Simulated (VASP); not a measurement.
AgI:

```xyz
2
Lattice="0.0000 3.2365 3.2365 3.2365 0.0000 3.2365 3.2365 3.2365 0.0000" Properties=species:S:1:pos:R:3 pbc="T T T"
I     4.8548    4.8548    4.8548
Ag    0.0000    0.0000    0.0000
```

Base run:

| Item | Value |
| --- | --- |
| Program | VASP 6.6.1 |
| Functional | PBE |
| Potentials or basis | VASP PAW PBE potentials, release 64 (I, Ag) |
| Cutoff | 500 eV |
| k mesh | 7 × 7 × 7 |
| Occupations | fermi-dirac, width 0.05 eV |
| Spin | no spin polarisation |

Its results: band gap on the k mesh 1.34 eV, direct; pressure 2.2 GPa.

**Question.** The run is repeated on the same cell with these changes: functional from PBE to LDA; potentials or basis from VASP PAW PBE potentials, release 64 (I, Ag) to VASP PAW LDA potentials, release 64 (I, Ag). What comes out?

**Answer.** Band gap on the k mesh 1.09 eV, direct; pressure -2.1 GPa.

Caveats: spin-orbit coupling is left out, which moves the levels of the heavy elements.

Wall time of the runs with 2 atoms in the input: LDA single point, 21 s on one MPI rank of Intel Xeon Platinum 8375C (Ice Lake); PBE single point, 37 s on one MPI rank of AMD EPYC 7R13. Launch command: `mpirun -np 1 vasp_std > vasp.out`. This isn't a like-for-like benchmark. The hosts were shared with other jobs.
